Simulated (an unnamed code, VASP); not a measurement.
# Two plane-wave programs on MgSe

Contents of INCAR:

```
SYSTEM = MgSe
ALGO = Normal ; EDIFF = 1E-6
ENCUT = 600 ; GGA = PE
GGA_COMPAT = .False. ; ISIF = 2
ISMEAR = 0 ; LASPH = .True.
LCHARG = .True. ; LELF = .True.
LREAL = .False. ; LVHAR = .True.
LWAVE = .False. ; NBANDS = 11
NELM = 120 ; PREC = Accurate
SIGMA = 0.02
```

Contents of KPOINTS:

```
k-points
0
Gamma
  8 8 8
  0 0 0
```

The input POSCAR:

```
MgSe
1.0
    0.0000000000      2.8724548883      2.8724548883
    2.8724548883      0.0000000000      2.8724548883
    2.8724548883      2.8724548883      0.0000000000
Mg Se
1 1
Direct
    0.0000000000      0.0000000000      0.0000000000
    0.2500000000      0.2500000000      0.2500000000
```

Input for the unnamed code:

```yaml
crystal:
  lattice:
    - [0.0, 2.8724548883, 2.8724548883]
    - [2.8724548883, 0.0, 2.8724548883]
    - [2.8724548883, 2.8724548883, 0.0]
  atoms:
    - { symbol: Mg, position: [0.0, 0.0, 0.0] }
    - { symbol: Se, position: [0.25, 0.25, 0.25] }
basis:
  ecutwfc: 420
kpoints:
  mp_grid: { grid: [8, 8, 8] }
hamiltonian:
  xc: pbe
scf:
  occupations: { method: gaussian, width: 0.02 }
output:
  forces: true
  stress: true
  eigenvalues: true
```

Alike in both runs: task single point; functional PBE; k mesh 8 × 8 × 8; occupations gaussian, width 0.02 eV; no spin polarisation.

|  | VASP | unnamed code |
| --- | --- | --- |
| version | VASP 6.6.1 | unnamed code |
| potentials or method | VASP PAW PBE potentials, release 64 (Mg, Se), cutoff 600 eV | scalar-relativistic, plane waves, PAW |
| valence electrons in the cell | 8 | 26 |

|  | VASP | unnamed code | unnamed code less VASP |
| --- | --- | --- | --- |
| gap on the k mesh at the Fermi level (eV) | 3.11 | 3.11 | +0.005 |
| least direct gap on the mesh (eV) | 3.11 | 3.11 | +0.005 |
| pressure (GPa) | 7.5 | 7.5 | +0.01 |

VASP's potentials hold 8 valence electrons a cell and the unnamed code's 26, so a difference there can come from the potentials and not from the codes.

Cost of the runs:

- unnamed code: 1.4 s of wall time on 1 thread of an Intel Xeon Platinum 8488C (Sapphire Rapids), started by `dft run input.yaml --threads 1 --pin off --max-ram 2560MiB --backend cpu --events-out ev --progress --plain --runs-dir out`.

Each run was timed once on a host shared with other jobs, which can slow it. A time includes anything else that the run computed. The unnamed code was a development build.
